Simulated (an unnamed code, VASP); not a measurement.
## Mg2CdO3: VASP beside the unnamed code

INCAR

```
SYSTEM = Mg2CdO3
PREC = Accurate
ENCUT = 520
EDIFF = 1E-6
ISMEAR = 0
SIGMA = 0.1
LREAL = .False.
LASPH = .True.
NELM = 100
ALGO = Normal
ISIF = 2
LWAVE = .False.
LCHARG = .False.
GGA = PE
NBANDS = 26
```

The input KPOINTS:

```
Automatic mesh
0
Gamma
  6 6 2
  0 0 0
```

The input POSCAR:

```
Mg2CdO3
1.0
    3.4243900100      0.0000000000      0.0000000000
   -1.7121950100      2.9656087400      0.0000000000
    0.0000000000      0.0000000000      8.3880082100
Mg Cd O
2 1 3
Direct
    0.6666666700      0.3333333300      0.8333333300
    0.3333333300      0.6666666700      0.1666666700
    0.0000000000      0.0000000000      0.5000000000
    0.3333333300      0.6666666700      0.6666666700
    0.6666666700      0.3333333300      0.3333333300
    0.0000000000      0.0000000000      0.0000000000
```

Input for the unnamed code:

```yaml
crystal:
  lattice:
    - [3.42439001, 0.0, 0.0]
    - [-1.71219501, 2.96560874, 0.0]
    - [0.0, 0.0, 8.38800821]
  atoms:
    - { symbol: Mg, position: [0.66666667, 0.33333333, 0.83333333] }
    - { symbol: Mg, position: [0.33333333, 0.66666667, 0.16666667] }
    - { symbol: Cd, position: [0.0, 0.0, 0.5] }
    - { symbol: O, position: [0.33333333, 0.66666667, 0.66666667] }
    - { symbol: O, position: [0.66666667, 0.33333333, 0.33333333] }
    - { symbol: O, position: [0.0, 0.0, 0.0] }
basis:
  ecutwfc: 420
kpoints:
  mp_grid: { grid: [6, 6, 2] }
hamiltonian:
  xc: pbe
scf:
  occupations: { method: gaussian, width: 0.1 }
  lower_state_search: "off"
output:
  forces: true
  stress: true
  eigenvalues: true
```

Alike in both runs: task single point; functional PBE; k mesh 6 × 6 × 2; occupations gaussian, width 0.1 eV; no spin polarisation.

```csv
,VASP,unnamed code
version,VASP 6.6.1,unnamed code
potentials or method,"VASP PAW PBE potentials, release 64 (Mg, Cd, O)","scalar-relativistic, plane waves, PAW"
plane-wave cutoff (eV),520,420
valence electrons in the cell,34,58
```

|  | VASP | unnamed code | unnamed code less VASP |
| --- | --- | --- | --- |
| gap on the k mesh at the Fermi level (eV) | 0.78 | 0.79 | +0.019 |
| least direct gap on the mesh (eV) | 0.80 | 0.82 | +0.018 |
| pressure (GPa) | -19.2 | -19.2 | -0.03 |
| traceless stress, the component that is largest in VASP (GPa) | -0.31 | -0.30 | +0.008 |
| rms of the force components (eV/Å) | 0.430 | 0.407 | -0.0229 |

Atom by atom the forces differ by 0.023 eV/Å (rms over components). VASP's potentials hold 34 valence electrons a cell and the unnamed code's 58, so a difference there can come from the potentials and not from the codes.

Time and hardware:

|  | VASP | unnamed code |
| --- | --- | --- |
| wall time | not given | 4.7 s |
| run on | 1 core | 1 thread |
| processor | Intel Xeon Platinum 8488C (Sapphire Rapids) | Arm Neoverse N1 |
| launch command | `mpirun -np 1 vasp_std > vasp.out` | `dft run input.yaml --threads 1 --pin off --max-ram 2560MiB --backend cpu --events-out ev --progress --plain --runs-dir out` |

Each time is that of a single run on a shared host, so it is rough. A time includes anything else that the run computed. The unnamed code was a development build.
